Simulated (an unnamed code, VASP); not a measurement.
# NbN in VASP and in the unnamed code

The input INCAR:

```
SYSTEM = NbN
ALGO = Normal
EDIFF = 1E-8
ENCUT = 520
GGA_COMPAT = .FALSE.
ISIF = 2
ISMEAR = -1
LASPH = .TRUE.
LCHARG = .FALSE.
LEFG = .TRUE.
LREAL = .FALSE.
LWAVE = .FALSE.
NBANDS = 16
NELM = 120
PREC = Accurate
SIGMA = 0.08
```

KPOINTS

```
k-points
0
G
  13 13 13
  0 0 0
```

Contents of POSCAR:

```
NbN
1.0
    0.0000000000      2.1945000000      2.1725550000
    2.1945000000      0.0000000000      2.1725550000
    2.1945000000      2.1945000000      0.0000000000
Nb N
1 1
Direct
    0.5000000000      0.5000000000      0.5000000000
    0.0000000000      0.0000000000      0.0000000000
```

Input for the unnamed code:

```yaml
crystal:
  lattice:
    - [0.0, 2.1945, 2.172555]
    - [2.1945, 0.0, 2.172555]
    - [2.1945, 2.1945, 0.0]
  atoms:
    - { symbol: Nb, position: [0.5, 0.5, 0.5] }
    - { symbol: "N", position: [0.0, 0.0, 0.0] }
kpoints:
  mp_grid: { grid: [13, 13, 13] }
scf:
  occupations: { method: fermi_dirac, width: 0.08 }
hamiltonian:
  xc: lda
  pseudopotentials: { kind: all_electron, datasets: crystal }
output:
  forces: true
  stress: true
  eigenvalues: true
  efg: { contact_densities: true }
```

Change from the starting cell: zz strain of -1 %, crystal datasets.

Alike in both runs: task electric field gradients; functional LDA; k mesh 13 × 13 × 13; occupations fermi-dirac, width 0.08 eV; no spin polarisation.

|  | VASP | unnamed code |
| --- | --- | --- |
| version | VASP 6.6.1 | unnamed code |
| potentials or method | VASP PAW LDA potentials, release 64 (Nb_sv, N), cutoff 520 eV | all-electron PAW with datasets made for the crystal, scalar-relativistic |

|  | VASP | unnamed code | unnamed code less VASP |
| --- | --- | --- | --- |
| pressure (GPa) | -4.3 | -4.3 | -0.05 |
| traceless stress, the component that is largest in VASP (GPa) | 4.37 | 4.36 | -0.008 |
| size of Vzz on the site where it differs most (V/Å²) | 3.7 | 3.5 | -0.20 |

LDA's correlation is that of Perdew and Zunger in VASP and of Perdew and Wang (1992) in the unnamed code. The unnamed code ran all-electron here, and VASP with PAW potentials.

How long it took:

|  | VASP | unnamed code |
| --- | --- | --- |
| wall time | not given | 8.8 s |
| run on | 1 core | 1 thread |
| processor | Intel Xeon 6975P-C | Intel Xeon 6975P-C (Granite Rapids) |
| launch command | `mpirun -np 1 vasp_std > vasp.out` | `dft run input.yaml --threads 1 --pin off --max-ram 3072MiB --backend cpu --events-out ev --progress --plain --runs-dir out` |

Each run was timed once on a shared host, so it is rough. A run may also have computed things that aren't shown. The unnamed code was a development build. These times show the scale of the cost.
